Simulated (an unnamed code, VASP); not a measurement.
Pt9Au7: VASP beside the unnamed code

```
CELL_PARAMETERS angstrom
-4.02492 4.07694 -4.06499
4.02277 4.05622 4.04610
4.02323 -4.05825 -4.04445
ATOMIC_POSITIONS crystal
Pt 0.50707 0.01123 0.50450
Pt 0.74236 0.49788 0.74869
Pt 0.25710 0.25365 0.50044
Pt 0.50579 0.75214 0.75477
Pt 0.74731 0.99947 0.24563
Pt 0.49847 0.24843 0.25090
Pt 0.99485 0.00154 0.00693
Pt 0.74309 0.24413 0.99685
Pt 0.50507 0.50023 0.99615
Au 0.25230 0.00215 0.75303
Au 0.00084 0.25017 0.75080
Au 0.99748 0.49466 0.49786
Au 0.74766 0.75024 0.50018
Au 0.25314 0.50144 0.25141
Au 0.00056 0.75120 0.25021
Au 0.25097 0.75222 0.00156
```

Alike in both runs: functional PBE; k mesh 4 × 4 × 4; occupations gaussian, width 0.1 eV; no spin polarisation.

The unnamed code relaxed the structure, and its values are those at the end. VASP's run is a single point on that final structure, the one shown.

|  | VASP | unnamed code |
| --- | --- | --- |
| version | VASP 6.6.1 | unnamed code |
| potentials or method | VASP PAW PBE potentials, release 64 (Pt, Au) | scalar-relativistic, plane waves, PAW |
| plane-wave cutoff (eV) | 520 | 420 |
| valence electrons in the cell | 167 | 295 |

|  | VASP | unnamed code | unnamed code less VASP |
| --- | --- | --- | --- |
| gap on the k mesh at the Fermi level (eV) | none | none | - |
| pressure (GPa) | -0.4 | 0.0 | +0.35 |
| rms of the force components (eV/Å) | 0.006 | 0.007 | +0.0003 |

A gap of «none» marks a metal or a gap that the smearing closes. The functional is the same, so the differences come from potentials, cutoffs and numerics. VASP's potentials hold 167 valence electrons a cell and the unnamed code's 295, so a difference there can come from the potentials and not from the codes.

Neither program's run includes spin-orbit coupling.

Time and hardware:

- unnamed code: 281 s of wall time on 4 threads of an Arm Neoverse V2, started by `dft run input.yaml --threads 4 --pin off --max-ram 9216MiB --backend cpu --events-out ev --progress --plain --runs-dir out`.

Each run was timed once on a shared host, so it is rough. The unnamed code's time covers its whole relaxation, of 5 steps. The unnamed code was a development build.
